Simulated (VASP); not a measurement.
# BaTiO3 (Pm-3m) in VASP: further runs

BaTiO3 is run at these levels: PBE; tasks: single point, relaxation of cell and atoms.

Program: VASP 6.6.1. These are calculated values, not measurements. Logs are shortened: lines on timing, memory, paths and dates and some standing lists are left out, and cuts for length are marked.

### Step 1. The cell of the first run

It takes space group Pm-3m (No. 221, cubic). The conventional cell has a = 4.019 Å, b = 4.019 Å, c = 4.019 Å, α = 90.00°, β = 90.00°, γ = 90.00°. Within 3.7 Å of Ba (site symmetry m-3m) lie 12 O at 2.84 Å and 8 Ti at 3.48 Å. Within 2.7 Å of Ti (site symmetry m-3m) lie 6 O at 2.01 Å. Within 2.7 Å of O (site symmetry 4/mmm) lie 2 Ti at 2.01 Å.

### Step 2. Single point, PBE

File INCAR:

```
PREC = Accurate
ENCUT = 520
EDIFF = 1E-7
ISMEAR = 0
SIGMA = 0.02
LREAL = F
LASPH = T
NELM = 60
ALGO = Normal
ISIF = 2
LWAVE = F
LCHARG = F
GGA = PE
NBANDS = 28
```

File KPOINTS:

```
Automatic mesh
0
Gamma
  8 8 8
```

File POSCAR:

```
BaTiO3
1.0
    4.0188315415      0.0000000000      0.0000000000
    0.0000000000      4.0188315415      0.0000000000
    0.0000000000      0.0000000000      4.0188315415
Ba Ti O
1 1 3
Direct
    0.5000000000      0.5000000000      0.5000000000
    0.0000000000      0.0000000000      0.0000000000
    0.5000000000      0.0000000000      0.0000000000
    0.0000000000      0.5000000000      0.0000000000
    0.0000000000      0.0000000000      0.5000000000
```

Potentials or basis: VASP PAW PBE potentials, release 64 (Ba_sv, Ti_sv, O).

Launch:

```sh
> cat potpaw_PBE.64/Ba_sv/POTCAR potpaw_PBE.64/Ti_sv/POTCAR potpaw_PBE.64/O/POTCAR > POTCAR
> mpirun -np 1 vasp_std > vasp.out
```

OUTCAR:

```text
PREC = Accurate
   ENCUT = 520
   EDIFF = 1E-7
   ISMEAR = 0
   LREAL = F
   LASPH = T
   NELM = 60
   ISIF = 2
   GGA = PE

 ion  position               nearest neighbor table
   1  0.500  0.500  0.500-   3 2.84   4 2.84   5 2.84   3 2.84   4 2.84   3 2.84   5 2.84   3 2.84
                             4 2.84   5 2.84   4 2.84   5 2.84   2 3.48   2 3.48   2 3.48   2 3.48
   2  0.000  0.000  0.000-   3 2.01   4 2.01   5 2.01   5 2.01   4 2.01   3 2.01   1 3.48   1 3.48
                             1 3.48   1 3.48   1 3.48   1 3.48   1 3.48   1 3.48
   3  0.500  0.000  0.000-   2 2.01   2 2.01   1 2.84   1 2.84   1 2.84   1 2.84
   4  0.000  0.500  0.000-   2 2.01   2 2.01   1 2.84   1 2.84   1 2.84   1 2.84
   5  0.000  0.000  0.500-   2 2.01   2 2.01   1 2.84   1 2.84   1 2.84   1 2.84

  LATTYP: Found a simple cubic cell.
 ALAT       =     4.0188315415

  Lattice vectors:

 A1 = (   4.0188315415,   0.0000000000,   0.0000000000)
 A2 = (   0.0000000000,   4.0188315415,   0.0000000000)
 A3 = (   0.0000000000,   0.0000000000,   4.0188315415)

Analysis of symmetry for initial positions (statically):
=====================================================================
 Subroutine PRICEL returns:
 Original cell was already a primitive cell.

 Routine SETGRP: Setting up the symmetry group for a
 simple cubic supercell.

 Subroutine GETGRP returns: Found 48 space group operations
 (whereof 48 operations were pure point group operations)
 out of a pool of 48 trial point group operations.

The static configuration has the point symmetry O_h .

Analysis of symmetry for dynamics (positions and initial velocities):
=====================================================================
 Subroutine PRICEL returns:
 Original cell was already a primitive cell.

 Routine SETGRP: Setting up the symmetry group for a
 simple cubic supercell.

 Subroutine GETGRP returns: Found 48 space group operations
 (whereof 48 operations were pure point group operations)
 out of a pool of 48 trial point group operations.

The dynamic configuration has the point symmetry O_h .

 Subroutine INISYM returns: Found 48 space group operations
 (whereof 48 operations are pure point group operations),
 and found     1 'primitive' translations

----------------------------------------------------------------------------------------

                                     Primitive cell

  volume of cell :      64.9082

  direct lattice vectors                    reciprocal lattice vectors
     4.018831541  0.000000000  0.000000000     0.248828544  0.000000000  0.000000000
     0.000000000  4.018831541  0.000000000     0.000000000  0.248828544  0.000000000
     0.000000000  0.000000000  4.018831541     0.000000000  0.000000000  0.248828544

  length of vectors
     4.018831541  4.018831541  4.018831541     0.248828544  0.248828544  0.248828544

  position of ions in fractional coordinates (direct lattice)
     0.500000000  0.500000000  0.500000000
     0.000000000  0.000000000  0.000000000
     0.500000000  0.000000000  0.000000000
     0.000000000  0.500000000  0.000000000
     0.000000000  0.000000000  0.500000000

  ion indices of the primitive-cell ions
   primitive index   ion index
                 1           1
                 2           2
                 3           3
                 4           4
                 5           5

----------------------------------------------------------------------------------------

 KPOINTS: Automatic mesh

Automatic generation of k-mesh.
 Grid dimensions read from file:
 generate k-points for:    8    8    8

 Generating k-lattice:

  Cartesian coordinates                     Fractional coordinates (reciprocal lattice)
     0.031103568  0.000000000  0.000000000     0.125000000  0.000000000  0.000000000
     0.000000000  0.031103568  0.000000000     0.000000000  0.125000000  0.000000000
     0.000000000  0.000000000  0.031103568     0.000000000  0.000000000  0.125000000

  Length of vectors
     0.031103568  0.031103568  0.031103568

  Shift w.r.t. Gamma in fractional coordinates (k-lattice)
     0.000000000  0.000000000  0.000000000

 Subroutine IBZKPT returns following result:
 ===========================================

 Found     35 irreducible k-points:

 Following reciprocal coordinates:
            Coordinates               Weight
  0.000000  0.000000  0.000000      1.000000
  0.125000  0.000000  0.000000      6.000000
  0.250000  0.000000  0.000000      6.000000
  0.375000  0.000000  0.000000      6.000000
  0.500000  0.000000  0.000000      3.000000
  0.125000  0.125000  0.000000     12.000000
[... 16 lines left out ...]
  0.375000  0.375000  0.125000     24.000000
  0.500000  0.375000  0.125000     24.000000
 [... further k-points ...]
   k-points           NKPTS =     35   k-points in BZ     NKDIM =     35   number of bands    NBANDS=     28
   number of dos      NEDOS =    301   number of ions     NIONS =      5
   total plane-waves  NPLWV =  27000
   dimension x,y,z NGX =    30 NGY =   30 NGZ =   30
   dimension x,y,z NGXF=    60 NGYF=   60 NGZF=   60
   ions per type =               1   1   3
   NGX,Y,Z   is equivalent  to a cutoff of  12.41, 12.41, 12.41 a.u.
   NGXF,Y,Z  is equivalent  to a cutoff of  24.82, 24.82, 24.82 a.u.
 SYSTEM =  unknown system
   PREC   = accura    normal or accurate (medium, high low for compatibility)
   ISTART =      0    job   : 0-new  1-cont  2-samecut
   ICHARG =      2    charge: 1-file 2-atom 10-const
   ISPIN  =      1    spin polarized calculation?
   LNONCOLLINEAR =      F non collinear calculations
   LSORBIT =      F    spin-orbit coupling
   LASPH  =      T    aspherical Exc in radial PAW
   ENCUT  =  520.0 eV  38.22 Ry    6.18 a.u.   7.47  7.47  7.47*2*pi/ulx,y,z
   NELM   =     60;   NELMIN=  2; NELMDL= -5     # of ELM steps
   EDIFF  = 0.1E-06   stopping-criterion for ELM
   LREAL  =      F    real-space projection
   EDIFFG = 0.1E-05   stopping-criterion for IOM
   NSW    =      0    number of steps for IOM
   IBRION =     -1    ionic relax: 0-MD 1-quasi-New 2-CG
   NFREE  =      0    steps in history (QN), initial steepest desc. (CG)
   ISIF   =      2    stress and relaxation
   ISYM   =      2    0-nonsym 1-usesym 2-fastsym
   POTIM  = 0.5000    time-step for ionic-motion
   TEBEG  =    0.0;   TEEND  =   0.0 temperature during run
   PSTRESS=    0.0 pullay stress
   NELECT =      40.0000    total number of electrons
   NUPDOWN=      -1.0000    fix difference up-down
   EMIN   =  10.00;   EMAX   =-10.00  energy-range for DOS
   EFERMI =   0.00;   METHOD = LEGACY
   ISMEAR =     0;   SIGMA  =   0.02  broadening in eV -4-tet -1-fermi 0-gaus
   EFERMI_NEDOS =   21; number of points for ismear=-14 and -15
   IALGO  =     38    algorithm
   IMIX   =      4    mixing-type and parameters
     AMIX     =   0.40;   BMIX     =  1.00
     AMIX_MAG =   1.60;   BMIX_MAG =  1.00
  volume/ion in A,a.u.               =      12.98        87.60
  Fermi-wavevector in a.u.,A,eV,Ry     =   1.393141  2.632654 26.406751  1.940841
  Thomas-Fermi vector in A             =   2.516816
   LORBIT       =      0    0 simple, 1 ext, 2 COOP (PROOUT), +10 PAW based schemes
   GGA     = PE    functional components
   LHFCALC =     F    Hartree Fock is set to
   AEXX    =    0.0000 exact exchange contribution
   IVDW    =     0    specifies the selected vdW correction
   LEPSILON=     F    determine dielectric tensor
   LRPA    =     F    only Hartree local field effects (RPA)
 non-spin polarized calculation
 Gauss-broadening in eV      SIGMA  =   0.02
  energy-cutoff  :      520.00
  volume of cell :       64.91
 maximum number of plane-waves:      1775
 NGX is ok and might be reduce to    30

 number of electron      39.9999976 magnetization

 Free energy of the ion-electron system (eV)
  ---------------------------------------------------
  ext. energy  EPLUGINS =         0.00000000
  ---------------------------------------------------
  free energy    TOTEN  =       -39.98151995 eV

  energy without entropy =      -39.98151995  energy(sigma->0) =      -39.98151995

 E-fermi :   3.9873     XC(G=0): -11.1959

 val. band max:        3.7402140985   @ k =   0.5000   0.5000   0.5000
 cond. band min:       5.4606901725   @ k =   0.0000   0.0000   0.0000
 fundamental gap:      1.7204760740
 Fermi energy:         3.9873020574

 k-point     1 :       0.0000    0.0000    0.0000
  band No.  band energies     occupation
      1     -52.9488      2.00000
      2     -29.1533      2.00000
      3     -29.1533      2.00000
      4     -29.1533      2.00000
      5     -21.1023      2.00000
      6     -13.1246      2.00000
[... 20 lines left out ...]
     27       8.7770      0.00000
     28      10.9897      0.00000

 k-point     2 :       0.1250    0.0000    0.0000
  band No.  band energies     occupation
      1     -52.9487      2.00000
      2     -29.1605      2.00000
      3     -29.1530      2.00000
      4     -29.1530      2.00000
      5     -21.0863      2.00000
      6     -13.1307      2.00000
[... 20 lines left out ...]
     27       9.0805      0.00000
     28      11.3624      0.00000

 k-point     3 :       0.2500    0.0000    0.0000
  band No.  band energies     occupation
      1     -52.9484      2.00000
      2     -29.1779      2.00000
      3     -29.1524      2.00000
      4     -29.1524      2.00000
      5     -21.0471      2.00000
      6     -13.1878      2.00000
[... 20 lines left out ...]
     27       9.8787      0.00000
     28      12.0518      0.00000

 k-point     4 :       0.3750    0.0000    0.0000
  band No.  band energies     occupation
      1     -52.9480      2.00000
      2     -29.1952      2.00000
      3     -29.1517      2.00000
      4     -29.1517      2.00000
      5     -21.0072      2.00000
      6     -13.2847      2.00000
[... 578 lines left out ...]
     27      12.0240      0.00000
     28      12.1774      0.00000

 k-point    23 :       0.3750    0.3750    0.1250
  band No.  band energies     occupation
      1     -52.9471      2.00000
      2     -29.1925      2.00000
      3     -29.1922      2.00000
      4     -29.1572      2.00000
      5     -20.9307      2.00000
      6     -12.8498      2.00000
[... 20 lines left out ...]
     27      11.9287      0.00000
     28      12.5496      0.00000

 k-point    24 :       0.5000    0.3750    0.1250
  band No.  band energies     occupation
      1     -52.9470      2.00000
      2     -29.1993      2.00000
      3     -29.1919      2.00000
      4     -29.1569      2.00000
      5     -20.9193      2.00000
      6     -12.7945      2.00000
[... 20 lines left out ...]
     27      11.8725      0.00000
     28      12.6668      0.00000

 [... further k-points ...]

------------------------ aborting loop because EDIFF is reached ----------------------------------------

  FORCE on cell =-STRESS in cart. coord.  units (eV):
  Direction    XX          YY          ZZ          XY          YZ          ZX
  --------------------------------------------------------------------------------------
  -------------------------------------------------------------------------------------
  Total        0.7146333      0.7146333      0.7146333      0.0000000      0.0000000      0.0000000
  in kB       17.6398316     17.6398316     17.6398316      0.0000000      0.0000000      0.0000000
  external PRESSURE =      17.6398316 kB  Pullay stress =       0.0000000 kB

 VOLUME and BASIS-vectors are now :
 -----------------------------------------------------------------------------
  energy-cutoff  :      520.00
  volume of cell :       64.91
      direct lattice vectors                 reciprocal lattice vectors
     4.018831541  0.000000000  0.000000000     0.248828544  0.000000000  0.000000000
     0.000000000  4.018831541  0.000000000     0.000000000  0.248828544  0.000000000
     0.000000000  0.000000000  4.018831541     0.000000000  0.000000000  0.248828544

 POSITION                                       TOTAL-FORCE (eV/Angst)
 -----------------------------------------------------------------------------------
      2.00942      2.00942      2.00942         0.000000      0.000000      0.000000
      0.00000      0.00000      0.00000         0.000000      0.000000      0.000000
      2.00942      0.00000      0.00000         0.000000      0.000000      0.000000
      0.00000      2.00942      0.00000         0.000000      0.000000      0.000000
      0.00000      0.00000      2.00942         0.000000      0.000000      0.000000
 -----------------------------------------------------------------------------------
    total drift:                                0.000000     -0.000000      0.000000

  FREE ENERGIE OF THE ION-ELECTRON SYSTEM (eV)
  ---------------------------------------------------
  free  energy   TOTEN  =       -39.9815199511 eV

  energy  without entropy=      -39.9815199511  energy(sigma->0) =      -39.98151995
```

Wall time 60 s (1 thread of Intel Xeon 8481C, shared host); peak memory 0.21 GiB.

Results:

```
Free energy            : -39.9815 eV
Pressure               : 1.8 GPa
Band gap on the k mesh : 1.72 eV (least direct gap 1.88 eV)
```

Caveat: spin-orbit coupling is left out, which moves the levels of the heavy elements.

### Step 3. Relaxation of cell and atoms, PBE

This run uses another cell than the first one, of 12.87 Å³/atom.

File INCAR:

```
SYSTEM = BaTiO3
ALGO = Normal
EDIFF = 1E-6
EDIFFG = -0.02
ENCUT = 600
GGA = PE
IBRION = 2
ISIF = 3
ISMEAR = 0
LASPH = .TRUE.
LCHARG = .FALSE.
LREAL = .FALSE.
LWAVE = .FALSE.
NELM = 80
NSW = 70
PREC = Accurate
SIGMA = 0.02
```

File KPOINTS:

```
k-points
0
G
  8 8 8
  0 0 0
```

Changes to POSCAR since step 2:

```diff
@@ -2,5 +2,5 @@
 1.0
-    4.0188315415      0.0000000000      0.0000000000
-    0.0000000000      4.0188315415      0.0000000000
-    0.0000000000      0.0000000000      4.0188315415
+    4.0073000000      0.0000000000      0.0000000000
+    0.0000000000      4.0073000000      0.0000000000
+    0.0000000000      0.0000000000      4.0073000000
 Ba Ti O
```

Potentials or basis: VASP PAW PBE potentials, release 64 (Ba_sv, Ti_sv, O).

Launch:

```sh
> cat potpaw_PBE.64/Ba_sv/POTCAR potpaw_PBE.64/Ti_sv/POTCAR potpaw_PBE.64/O/POTCAR > POTCAR
> mpirun -np 1 vasp_std > vasp.out
```

Wall time 92 s (1 thread of Intel Xeon 8481C, shared host); peak memory 0.24 GiB.

Results (log left out):

```yaml
Free_energy: -39.9901 eV
Relaxed_volume: 13.11 Å³/atom
Relaxed_cell: a = 4.032 Å, b = 4.032 Å, c = 4.032 Å, α = 90.00°, β = 90.00°, γ = 90.00°
Space_group_after_relaxing_to_0.1_Å: Pm-3m (No. 221)
Energy_gained_by_relaxing: 2.3 meV/atom
Ionic_steps: 3
Pressure_after_relaxing: 0.0 GPa
Band_gap_on_the_k_mesh: 1.70 eV (least direct gap 1.87 eV)
```

Step by step:
```
step  energy change (eV)  largest force (eV/Å)  pressure (GPa)  volume (Å³)
   1              0.0000                0.0000            3.09        64.35
   2             -0.0015                0.0000           -2.69        66.69
   3             -0.0113                0.0000            0.00        65.55
```

Final structure:
```xyz
5
Lattice="4.0319 0.0000 0.0000 0.0000 4.0319 0.0000 0.0000 0.0000 4.0319" Properties=species:S:1:pos:R:3 pbc="T T T"
Ba    2.0160    2.0160    2.0160
Ti    0.0000    0.0000    0.0000
O     2.0160    0.0000    0.0000
O     0.0000    2.0160    0.0000
O     0.0000    0.0000    2.0160
```

Levels at points of the mesh, in eV from the valence-band top:
```
           k point  band 16  band 17  band 18  band 19  band 20  band 21  band 22  band 23  band 24
(0.00, 0.00, 0.00)    -1.06    -1.06    -0.17    -0.17    -0.17     1.70     1.70     1.70     3.75
(0.50, 0.00, 0.00)    -1.86    -1.80    -1.80    -0.71    -0.71     1.85     3.38     3.38     3.76
(0.50, 0.50, 0.00)    -2.61    -1.73    -0.88    -0.88    -0.09     3.38     3.38     3.79     4.58
(0.50, 0.50, 0.50)    -2.41    -2.41     0.00     0.00     0.00     4.02     4.02     4.02     6.63
```

Caveat: spin-orbit coupling is left out, which moves the levels of the heavy elements. PBE usually gives volumes a little too large and moduli too small.
